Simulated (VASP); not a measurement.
A run of VASP 6.6.1:

INCAR

```
  PREC = Accurate
  ENCUT = 400
  EDIFF = 1E-6
  ISMEAR = 0
  SIGMA = 0.02
  LREAL = F
  LASPH = T
  NELM = 120
  ALGO = Normal
  ISIF = 2
  LWAVE = F
  LCHARG = F
  GGA = PE
  IVDW = 12
  NBANDS = 48
  GGA_COMPAT = F
```

Contents of KPOINTS:

```
regular mesh
0
Gamma
  2 2 2
```

File POSCAR:

```
Si
1.0
    0.0000000000      5.4300000000      5.4300000000
    5.4300000000      0.0000000000      5.4300000000
    5.4300000000      5.4300000000      0.0000000000
Si
17
Direct
    0.0727318600     -0.0211631676     -0.0253300184
    0.1266227440      0.1351302947      0.1312168508
   -0.0154465009      0.0123162983      0.5020164825
    0.1265698895      0.1351558932      0.6079551565
   -0.0153272560      0.5059419890      0.0084038674
    0.1268672192      0.6119460405      0.1310558011
   -0.0153593002      0.5059607735      0.5019018416
    0.0870501842      0.6405910681      0.6366332413
    0.4995391344      0.0194094843      0.0155525783
    0.6889229282      0.1065166667      0.1027472376
    0.4994793738      0.0195132597      0.4663981584
    0.6135736648      0.1429561694      0.6222049724
    0.4997144567      0.4701387661      0.0155883057
    0.6137621547      0.6259866483      0.1396004604
    0.4615954880      0.5154299263      0.5119582873
    0.6137343462      0.6260166667      0.6215962247
    0.5064480663      0.8334106814      0.8305053407
```

Potentials or basis: VASP PAW PBE potentials, release 64 (Si).

The run is started by

```sh
$ cat potpaw_PBE.64/Si/POTCAR > POTCAR
$ mpirun -np 1 vasp_std > vasp.out
```

Hardware: 1 thread of Intel(R) Xeon(R) Processor (Emerald Rapids), on a shared host.

How long does it take, and how much memory?

Run time: 2.3 min on 1 thread of Intel(R) Xeon(R) Processor (Emerald Rapids), on a shared host, peak memory 0.35 GiB. Counts: scf iterations 15, k points 8.
